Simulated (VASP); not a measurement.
Zr4Sb, 5 atoms in the cell. The structure is tetragonal, space group I4/mmm (No. 139). Conventional cell: a = 6.918 Å, b = 6.918 Å, c = 4.929 Å, α = 90.00°, β = 90.00°, γ = 90.00°. Zr (site symmetry m2m) has 7 Zr at 2.77 to 3.15 Å and 4 Sb at 3.22 to 3.73 Å within 3.8 Å. Within 4.2 Å of Sb (site symmetry 4/mmm) lie 16 Zr at 3.22 to 3.73 Å. The cell was generated, and may not be a known phase.

* Program: VASP 6.6.1
* Task: single point
* Functional: PBE
* Potentials or basis: VASP PAW PBE potentials, release 64 (Zr_sv, Sb)
* Cutoff: 500 eV
* k mesh: 4 × 4 × 4
* Occupations: gaussian, width 0.2 eV
* Spin: no spin polarisation
* Dipole correction: no
* Further INCAR settings: ALGO = Normal; EDIFF = 1e-06; NBANDS = 34

Potentials or basis: VASP PAW PBE potentials, release 64 (Zr_sv, Sb).

The run is started by

```bash
$ cat potpaw_PBE.64/Zr_sv/POTCAR potpaw_PBE.64/Sb/POTCAR > POTCAR
$ mpirun -np 1 vasp_std > vasp.out
```

Hardware: 1 thread of Intel(R) Xeon(R) Processor (Emerald Rapids) (shared host).

Q: Estimate the wall time of this run.

A: It took 43 s on 1 thread of Intel(R) Xeon(R) Processor (Emerald Rapids) (shared host), peak memory 0.25 GiB. Counts: scf iterations 14, k points 13.
